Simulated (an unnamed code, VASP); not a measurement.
## Two plane-wave programs on In2TeBr4

```
CELL_PARAMETERS angstrom
7.27460 0.00000 0.00000
0.00000 4.59934 3.84914
0.00000 -4.59934 3.84914
ATOMIC_POSITIONS crystal
In 0.50000 0.03063 0.72046
In 0.50000 0.72046 0.03063
Te 0.00000 0.87613 0.87613
Br 0.24622 0.37548 0.87570
Br 0.75378 0.87570 0.37548
Br 0.24622 0.87570 0.37548
Br 0.75378 0.37548 0.87570
```

Alike in both runs: functional PBE; k mesh 2 × 2 × 2; occupations gaussian, width 0.15 eV; no spin polarisation.

The unnamed code relaxed the structure, and its values are those at the end. VASP's run is a single point on that final structure, the one shown.

|  | VASP | unnamed code |
| --- | --- | --- |
| version | VASP 6.6.1 | unnamed code |
| potentials or method | VASP PAW PBE potentials, release 64 (In_d, Te, Br) | scalar-relativistic, plane waves, PAW |
| plane-wave cutoff (eV) | 500 | 420 |
| valence electrons in the cell | 60 | 70 |

The unnamed code gave:

* gap on the k mesh at the Fermi level (eV): none
* pressure (GPa): 0.2
* rms of the force components (eV/Å): 0.009

Q: Which values does VASP return?

A: gap on the k mesh at the Fermi level (eV): none; pressure (GPa): 0.2; rms of the force components (eV/Å): 0.012.

A gap of «none» marks a metal or a gap that the smearing closes. The functional is the same, so the differences come from potentials, cutoffs and numerics. VASP's potentials hold 60 valence electrons a cell and the unnamed code's 70, so a difference there can come from the potentials and not from the codes.

The k mesh is coarse, so the values compare programs but aren't converged. Spin-orbit coupling is off throughout.

How long it took:

|  | unnamed code | VASP |
| --- | --- | --- |
| wall time | 138 s | not given |
| run on | 1 thread | 1 core |
| processor | AMD EPYC (Zen 3) | Intel Xeon 8259CL |
| launch command | `dft run input.yaml --threads 1 --pin off --max-ram 2560MiB --backend cpu --events-out ev --progress --plain --runs-dir out` | `mpirun -np 1 vasp_std > vasp.out` |

Each run was timed once on a shared host, so it is rough. The unnamed code's time covers its whole relaxation, of 10 steps. The unnamed code was a development build.
